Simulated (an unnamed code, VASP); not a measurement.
As: VASP beside the unnamed code

Contents of INCAR:

```
SYSTEM = As
  PREC = Accurate
  ENCUT = 520
  EDIFF = 1E-7
  ISMEAR = -1
  SIGMA = 0.05
  LREAL = .False.
  LASPH = .True.
  NELM = 60
  ALGO = Normal
  ISIF = 2
  LWAVE = .False.
  LCHARG = .False.
  GGA = CA
  NBANDS = 12
```

The input KPOINTS:

```
regular mesh
0
Gamma
  13 13 13
  0 0 0
```

The input POSCAR:

```
As
1.0
    1.8797494575      1.0852738553      3.5554854000
   -1.8797494575      1.0852738553      3.5554854000
    0.0000000000     -2.1705477106      3.5554854000
As
2
Direct
    0.2275400000      0.2275400000      0.2275400000
    0.7724600000      0.7724600000      0.7724600000
```

Input for the unnamed code:

```yaml
crystal:
  lattice:
    - [1.8797494575, 1.0852738553, 3.5554854]
    - [-1.8797494575, 1.0852738553, 3.5554854]
    - [0.0, -2.1705477106, 3.5554854]
  atoms:
    - { symbol: As, position: [0.22754, 0.22754, 0.22754] }
    - { symbol: As, position: [0.77246, 0.77246, 0.77246] }
kpoints:
  mp_grid: { grid: [13, 13, 13] }
  band_path:
    path:
      - [0.0, 0.0, 0.0]
      - [0.5, 0.5, 0.5]
      - [0.7712193154, 0.2287806846, 0.5]
      - [0.5, -0.2287806846, 0.2287806846]
      - [0.5, 0.0, 0.0]
      - [0.0, 0.0, 0.0]
      - [0.3643903423, -0.3643903423, 0.0]
      - [0.6356096577, 0.0, 0.3643903423]
      - [0.5, 0.0, 0.5]
    npoints: 5
scf:
  occupations: { method: fermi_dirac, width: 0.05 }
hamiltonian:
  xc: lda
  pseudopotentials: { kind: all_electron, lapw: { basis_error: 0.001 } }
output:
  forces: true
  stress: true
  eigenvalues: true
```

Change from the starting cell: zz strain of +2 %.

Alike in both runs: task single point; functional LDA; k mesh 13 × 13 × 13; occupations fermi-dirac, width 0.05 eV; no spin polarisation.

```csv
,VASP,unnamed code
version,VASP 6.6.1,unnamed code
potentials or method,"VASP PAW LDA potentials, release 64 (As), cutoff 520 eV","all-electron LAPW, scalar-relativistic"
```

|  | VASP | unnamed code | unnamed code less VASP |
| --- | --- | --- | --- |
| pressure (GPa) | -2.3 | -2.6 | -0.36 |
| traceless stress, the component that is largest in VASP (GPa) | -1.06 | -0.96 | +0.106 |
| rms of the force components (eV/Å) | 0.032 | 0.070 | +0.0387 |

LDA's correlation is that of Perdew and Zunger in VASP and of Perdew and Wang (1992) in the unnamed code. Atom by atom the forces differ by 0.039 eV/Å (rms over components). The unnamed code ran all-electron here, and VASP with PAW potentials.

Time and hardware:

- unnamed code: 66 s of wall time on 1 thread of an Arm Neoverse V1, started by `dft run input.yaml --threads 1 --pin off --max-ram 3072MiB --backend cpu --events-out ev --progress --plain --runs-dir out`.

Each run was timed once on a host shared with other jobs, which can slow it. A time includes anything else that the run computed. The unnamed code was a development build.
